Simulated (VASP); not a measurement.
Here is a VASP 6.6.1 calculation.

Contents of INCAR:

```
SYSTEM = CaSiH6
  PREC = Accurate
  ENCUT = 600
  EDIFF = 1E-6
  ISMEAR = -1
  SIGMA = 0.03
  LREAL = .False.
  LASPH = .True.
  NELM = 80
  ALGO = Normal
  ISIF = 3
  LWAVE = .False.
  LCHARG = .False.
  GGA = PS
  IBRION = 2
  NSW = 100
  EDIFFG = -0.01
```

The input KPOINTS:

```
Automatic mesh
0
Gamma
  6 6 6
  0 0 0
```

The input POSCAR:

```
CaSiH6
1.0
    0.0000000000      3.7320630200      3.7320630200
    3.7320630200      0.0000000000      3.7320630200
    3.7320630200      3.7320630200      0.0000000000
Ca Si H
1 1 6
Direct
    0.5000000000      0.5000000000      0.5000000000
    0.0000000000      0.0000000000      0.0000000000
    0.7476230800      0.2523769200      0.2523769200
    0.2523769200      0.7476230800      0.7476230800
    0.2523769200      0.7476230800      0.2523769200
    0.7476230800      0.2523769200      0.7476230800
    0.2523769200      0.2523769200      0.7476230800
    0.7476230800      0.7476230800      0.2523769200
```

Potentials or basis: VASP PAW PBE potentials, release 64 (Ca_sv, Si, H).

Run with:

```sh
$ cat potpaw_PBE.64/Ca_sv/POTCAR potpaw_PBE.64/Si/POTCAR potpaw_PBE.64/H/POTCAR > POTCAR
$ mpirun -np 1 vasp_std > vasp.out
```

Problem. Predict the band gap on the k mesh.

Solution. 2.20 eV (least direct gap 2.78 eV).

Problem. What does it give for the space group after relaxing (to 0.1 Å)?

Solution. Fm-3m (No. 225).

Problem. What does it give for the relaxed volume?

Solution. 13.20 Å³/atom.

Problem. Estimate the relaxed cell.

Solution. a = 5.306 Å, b = 5.306 Å, c = 5.306 Å, α = 60.00°, β = 60.00°, γ = 60.00°.

The path:
| step | energy change (eV) | largest force (eV/Å) | pressure (GPa) | volume (Å³) |
| --- | --- | --- | --- | --- |
| 1 | 0.0000 | 3.6383 | -1.96 | 103.96 |
| 2 | -2.8896 | 1.7088 | -1.65 | 101.59 |
| 3 | -3.4861 | 0.2439 | 2.73 | 99.90 |
| 4 | -3.4983 | 0.0741 | 1.87 | 100.13 |
| 5 | -3.4982 | 0.0266 | 2.13 | 100.06 |
| 6 | -3.5238 | 0.0316 | 0.94 | 102.75 |
| 7 | -3.5314 | 0.0907 | -0.20 | 105.61 |
| 8 | -3.5315 | 0.0853 | -0.10 | 105.34 |
| 9 | -3.5330 | 0.0015 | 0.02 | 105.63 |

Caveat: the PAW data sets were made with another functional, which shifts forces and pressure a little. A k mesh can miss the band edges.

Time and hardware: the PBEsol cell relaxation behind this (8 atoms in its input) took 2.3 min on one MPI rank of Intel Xeon 6975P-C (Granite Rapids). The host was shared with other jobs, which can slow a run.
